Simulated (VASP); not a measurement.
A run of VASP 6.6.1:

File INCAR:

```
SYSTEM = Cs
ALGO = Fast ; EDIFF = 1E-7
ENCUT = 520 ; GGA = PE
ISIF = 2 ; ISMEAR = 0
LASPH = .TRUE. ; LCHARG = .FALSE.
LREAL = .FALSE. ; LWAVE = .FALSE.
NBANDS = 36 ; NELM = 80
PREC = Accurate ; SIGMA = 0.1
```

Contents of KPOINTS:

```
k-points
0
G
  2 2 2
  0 0 0
```

POSCAR

```
Cs
1.0
    9.3249643477      0.0000000000      0.0000000000
    3.5464049445      8.7999714870      0.0000000000
    3.0753617570      3.1819564084      8.5705682531
Cs
6
Direct
    0.9727213736      0.2193217296      0.1318144748
    0.6969782440      0.3292912783      0.6855530634
    0.3762617047      0.9006996253      0.8056459828
    0.3587881008      0.3493357652      0.2666570838
    0.0811001094      0.7012649856      0.6069168059
    0.7233815482      0.7915209633      0.1782651238
```

Potentials or basis: VASP PAW PBE potentials, release 64 (Cs_sv).

Run with:

```bash
$ cat potpaw_PBE.64/Cs_sv/POTCAR > POTCAR
$ mpirun -np 1 vasp_std > vasp.out
```

Hardware: 1 thread of Intel(R) Xeon(R) 6975P-C (Granite Rapids), with other jobs on the host.

Question: How long does it take, and how much memory?

Answer: Wall time 2.8 min on 1 thread of Intel(R) Xeon(R) 6975P-C (Granite Rapids), with other jobs on the host, peak memory 0.78 GiB. Counts: scf iterations 17, k points 8.
